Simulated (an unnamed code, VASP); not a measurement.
## TaO5 in VASP and in the unnamed code

```xyz
6
Lattice="3.6537 0.0000 0.0000 -1.8269 3.1642 0.0000 0.0000 0.0000 5.3486" Properties=species:S:1:pos:R:3 pbc="T T T"
Ta    0.0000    0.0000    0.0000
O     1.8269    0.0000    2.6743
O     0.9134    1.5821    2.6743
O    -0.9134    1.5821    2.6743
O     0.0000    2.1095    0.0000
O     1.8269    1.0547    0.0000
```

Change from the starting cell: species swapped into the PrPt5 type (P6/mmm, No. 191).

Alike in both runs: task relaxation of cell and atoms; functional PBE; k mesh 12 × 12 × 8; occupations gaussian, width 0.1 eV; no spin polarisation.

|  | VASP | unnamed code |
| --- | --- | --- |
| version | VASP 6.6.1 | unnamed code |
| potentials or method | VASP PAW PBE potentials, release 64 (Ta_pv, O) | scalar-relativistic, plane waves, PAW |
| plane-wave cutoff (eV) | 600 | 420 |
| valence electrons in the cell | 41 | 43 |

```csv
,VASP,unnamed code,unnamed code less VASP
"gap on the k mesh at the Fermi level, each at its own relaxed structure (eV)",none,none,-
relaxed volume (Å³/atom),10.13,10.16,+0.032
relaxed length of the cell vector where the two differ most in proportion (Å),5.225,5.246,+0.0207
```

A gap of «none» marks a metal or a gap that the smearing closes. VASP's potentials hold 41 valence electrons a cell and the unnamed code's 43, so a difference there can come from the potentials and not from the codes.

Neither program's run includes spin-orbit coupling.

Cost of the runs:

|  | VASP | unnamed code |
| --- | --- | --- |
| wall time | not given | 32 s |
| run on | 1 core | 1 thread |
| processor | AMD EPYC 9R45 (Zen 5) | Intel Xeon 6975P-C (Granite Rapids) |
| launch command | `mpirun -np 1 vasp_std > vasp.out` | `dft run input.yaml --threads 1 --pin off --max-ram 2560MiB --backend cpu --events-out ev --progress --plain --runs-dir out` |

Each run was timed once on a host shared with other jobs, which can slow it. The unnamed code's time covers its whole relaxation, of 8 steps. The unnamed code was a development build. These times show the scale of the cost.
